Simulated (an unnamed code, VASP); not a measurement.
## TiO2: VASP beside the unnamed code

File INCAR:

```
PREC     = Accurate       # precision mode
ENCUT    = 600            # plane-wave cutoff, eV
EDIFF    = 1E-6           # SCF threshold, eV
ISMEAR   = 0              # smearing method
SIGMA    = 0.02           # smearing width, eV
LREAL    = False          # projectors in reciprocal space
LASPH    = True           # aspherical terms in the spheres
NELM     = 120            # most SCF steps
ALGO     = Normal         # electronic algorithm
ISIF     = 2              # what is computed and relaxed
LWAVE    = False          # write WAVECAR
LCHARG   = False          # write CHGCAR
GGA      = PS             # functional
NBANDS   = 33             # bands
GGA_COMPAT= False
```

KPOINTS

```
Automatic mesh
0
Gamma
  8 8 6
```

Contents of POSCAR:

```
TiO2
1.0
    2.7060340000     -2.7066550000      0.0000000000
    2.7060340000      2.7066550000      0.0000000000
   -2.6335310000      0.0000000000      4.7966370000
Ti O
2 4
Direct
    0.1341100000      0.8658900000      0.2500000000
    0.8658900000      0.1341100000      0.7500000000
    0.3312210000      0.0887550000      0.6671490000
    0.6687790000      0.9112450000      0.3328510000
    0.9112450000      0.6687790000      0.8328510000
    0.0887550000      0.3312210000      0.1671490000
```

Input for the unnamed code:

```yaml
crystal:
  lattice:
    - [2.706034, -2.706655, 0.0]
    - [2.706034, 2.706655, 0.0]
    - [-2.633531, 0.0, 4.796637]
  atoms:
    - { symbol: Ti, position: [0.13411, 0.86589, 0.25] }
    - { symbol: Ti, position: [0.86589, 0.13411, 0.75] }
    - { symbol: O, position: [0.331221, 0.088755, 0.667149] }
    - { symbol: O, position: [0.668779, 0.911245, 0.332851] }
    - { symbol: O, position: [0.911245, 0.668779, 0.832851] }
    - { symbol: O, position: [0.088755, 0.331221, 0.167149] }
basis:
  ecutwfc: 420
kpoints:
  mp_grid: { grid: [8, 8, 6] }
hamiltonian:
  xc: pbesol
scf:
  occupations: { method: gaussian, width: 0.02 }
output:
  forces: true
  stress: true
  eigenvalues: true
  write_density: true
  write_potential: true
  elf: true
  volumetric_format: npy
```

Alike in both runs: task single point; functional PBEsol; k mesh 8 × 8 × 6; occupations gaussian, width 0.02 eV; no spin polarisation.

|  | VASP | unnamed code |
| --- | --- | --- |
| version | VASP 6.6.1 | unnamed code |
| potentials or method | VASP PAW PBE potentials, release 64 (Ti_sv, O) | scalar-relativistic, plane waves, PAW |
| plane-wave cutoff (eV) | 600 | 420 |
| valence electrons in the cell | 48 | 48 |

```tsv
	VASP	unnamed code	unnamed code less VASP
gap on the k mesh at the Fermi level (eV)	2.01	2.03	+0.023
least direct gap on the mesh (eV)	2.35	2.37	+0.020
pressure (GPa)	-7.1	-7.6	-0.47
traceless stress, the component that is largest in VASP (GPa)	-0.34	-0.38	-0.038
rms of the force components (eV/Å)	0.104	0.112	+0.0086
```

VASP's potentials were made for PBE, not for PBEsol. Atom by atom the forces differ by 0.010 eV/Å (rms over components).

Cost of the runs:

- unnamed code: 15 s of wall time on 1 thread of an Arm Neoverse V2, started by `dft run input.yaml --threads 1 --pin off --max-ram 2560MiB --backend cpu --events-out ev --progress --plain --runs-dir out`.

Each run was timed once on a host shared with other jobs, which can slow it. A time includes anything else that the run computed. The unnamed code was a development build. These times show the scale of the cost.
